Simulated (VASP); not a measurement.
NaLaMnMoO6, 10 atoms in the cell. The structure is cubic, space group F-43m (No. 216). Conventional cell: a = 7.725 Å, b = 7.725 Å, c = 7.725 Å, α = 90.00°, β = 90.00°, γ = 90.00°. Within 3.6 Å of Na (site symmetry -43m) lie 12 O at 2.73 Å and 4 Mn at 3.35 Å and 4 Mo at 3.35 Å. La (site symmetry -43m) has 12 O at 2.73 Å and 4 Mn at 3.35 Å and 4 Mo at 3.35 Å within 3.6 Å. Mn (site symmetry -43m) has 6 O at 1.91 Å within 2.5 Å. Within 2.6 Å of Mo (site symmetry -43m) lie 6 O at 1.96 Å. O (site symmetry 2mm) has 1 Mn at 1.91 Å and 1 Mo at 1.96 Å within 2.5 Å. 

```yaml
Program: VASP 6.6.1
Task: single point
Functional: r2SCAN
Potentials_or_basis: VASP PAW PBE potentials, release 64 (Na_pv, La, Mn_pv, Mo_sv, O)
Cutoff: 520 eV
k_mesh: 6 × 6 × 6
Occupations: fermi-dirac, width 0.05 eV
Spin: collinear spin, ferromagnetic start
Starting_moments: "[0.0, 0.0, 4.0, 1.0, 0.0, 0.0, 0.0, 0.0, 0.0, 0.0] μB"
Dipole_correction: no
Further_INCAR_settings: ALGO = Normal; EDIFF = 1e-06; NBANDS = 56
```

Potentials or basis: VASP PAW PBE potentials, release 64 (Na_pv, La, Mn_pv, Mo_sv, O).

Launch:

```bash
$ cat potpaw_PBE.64/Na_pv/POTCAR potpaw_PBE.64/La/POTCAR potpaw_PBE.64/Mn_pv/POTCAR potpaw_PBE.64/Mo_sv/POTCAR potpaw_PBE.64/O/POTCAR > POTCAR
$ cp INCAR.step1 INCAR
$ mpirun -np 2 vasp_std > vasp.out
$ cp INCAR.step2 INCAR
$ mpirun -np 2 vasp_std > vasp.out
```

Hardware: 2 MPI ranks on Intel(R) Xeon(R) 6975P-C (Granite Rapids) (shared host).

**Question.** Estimate the wall time of this run.

**Answer.** It took 9.8 min on 2 MPI ranks on Intel(R) Xeon(R) 6975P-C (Granite Rapids) (shared host), peak memory 0.47 GiB a rank. Counts: k points 16.
